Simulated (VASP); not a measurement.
Write the native input for VASP 6.6.1 that does the following.

* Task: relaxation of cell and atoms
* Functional: PBE
* Potentials or basis: VASP PAW PBE potentials, release 64 (Ca_sv, I)
* Cutoff: 500 eV
* k mesh: 6 × 6 × 4
* Occupations: gaussian, width 0.1 eV
* Spin: no spin polarisation
* Dipole correction: no
* Further INCAR settings: ALGO = Normal; EDIFF = 1e-07; IBRION = 2; EDIFFG = -0.04; NSW = 90; ISIF = 3

The structure of CaI lies in POSCAR:

```
CaI
1.0
    4.0475214800      0.0000000000      0.0000000000
   -2.0237607400      3.5052564200      0.0000000000
    0.0000000000      0.0000000000      6.0989566500
Ca I
1 1
Direct
    0.0000000000      0.0000000000      0.0000000000
    0.0000000000      0.0000000000      0.5000000000
```

The cell was generated, and may not be a known phase.

One way to write it, as run:

INCAR

```
SYSTEM = CaI
ALGO = Normal
EDIFF = 1E-7
EDIFFG = -0.04
ENCUT = 500
GGA = PE
GGA_COMPAT = .False.
IBRION = 2
ISIF = 3
ISMEAR = 0
LASPH = .True.
LCHARG = .False.
LREAL = .False.
LWAVE = .False.
NELM = 120
NELMIN = 4
NSW = 90
PREC = Accurate
SIGMA = 0.1
```

KPOINTS

```
k-points
0
Gamma
  6 6 4
  0 0 0
```

Potentials or basis: VASP PAW PBE potentials, release 64 (Ca_sv, I).

Launch:

```bash
$ cat potpaw_PBE.64/Ca_sv/POTCAR potpaw_PBE.64/I/POTCAR > POTCAR
$ mpirun -np 1 vasp_std > vasp.out
```

Results of the run:

| Item | Value |
| --- | --- |
| Relaxed volume | 50.63 Å³/atom |
| Relaxed cell | a = 4.427 Å, b = 4.427 Å, c = 5.966 Å, α = 90.00°, β = 90.00°, γ = 120.00° |
| Space group after relaxing (to 0.1 Å) | P6/mmm (No. 191) |
| Energy gained by relaxing | 70.6 meV/atom |
| Ionic steps | 7 |
| Pressure after relaxing | 0.0 GPa |
| Band gap on the k mesh | zero (an odd number of electrons rules out a gap without spin polarisation) |

Caveat: the volume moved by over 15 % at a fixed basis, so the end points are rough; spin-orbit coupling is left out, which moves the levels of the heavy elements; an odd number of electrons without spin polarisation forces a metal; a magnetic or distorted state may lie lower.

Wall time 2.4 min on 1 thread of Intel Xeon 8481C, on a shared host, peak memory 0.22 GiB.
